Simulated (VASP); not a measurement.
A run of VASP 6.6.1 is set up as follows.

The input INCAR:

```
PREC = Accurate ; ENCUT = 520
EDIFF = 1E-7 ; ISMEAR = 0
SIGMA = 0.1 ; LREAL = False
LASPH = True ; NELM = 100
ALGO = Normal ; ISIF = 2
LWAVE = False ; LCHARG = True
GGA = PE ; LELF = True
LVHAR = True ; NBANDS = 22
```

File KPOINTS:

```
Automatic mesh
0
Gamma
  4 4 4
```

Contents of POSCAR:

```
NaAl6
1.0
   -3.7950166265      3.7950166265      3.7950166265
    3.7950166265     -3.7950166265      3.7950166265
    3.7950166265      3.7950166265     -3.7950166265
Na Al
1 6
Direct
    0.0000000000      0.0000000000      0.0000000000
    0.0000000000      0.3366918611      0.3366918611
    0.0000000000      0.6633081389      0.6633081389
    0.3366918611      0.0000000000      0.3366918611
    0.6633081389      0.0000000000      0.6633081389
    0.3366918611      0.3366918611      0.0000000000
    0.6633081389      0.6633081389      0.0000000000
```

Potentials or basis: VASP PAW PBE potentials, release 64 (Na_pv, Al).

Command:

```sh
$ cat potpaw_PBE.64/Na_pv/POTCAR potpaw_PBE.64/Al/POTCAR > POTCAR
$ mpirun -np 1 vasp_std > vasp.out
```

(1) What does it give for the largest force?

(2) Predict the band gap on the k mesh.

Results:

(1) 0.013 eV/Å.

(2) zero (an odd number of electrons rules out a gap without spin polarisation).

Run time: the PBE single point behind this (7 atoms in its input) needed 97 s of wall time on one MPI rank of AMD EPYC 7R43 (Zen 3). The host was shared, so the time is rough.
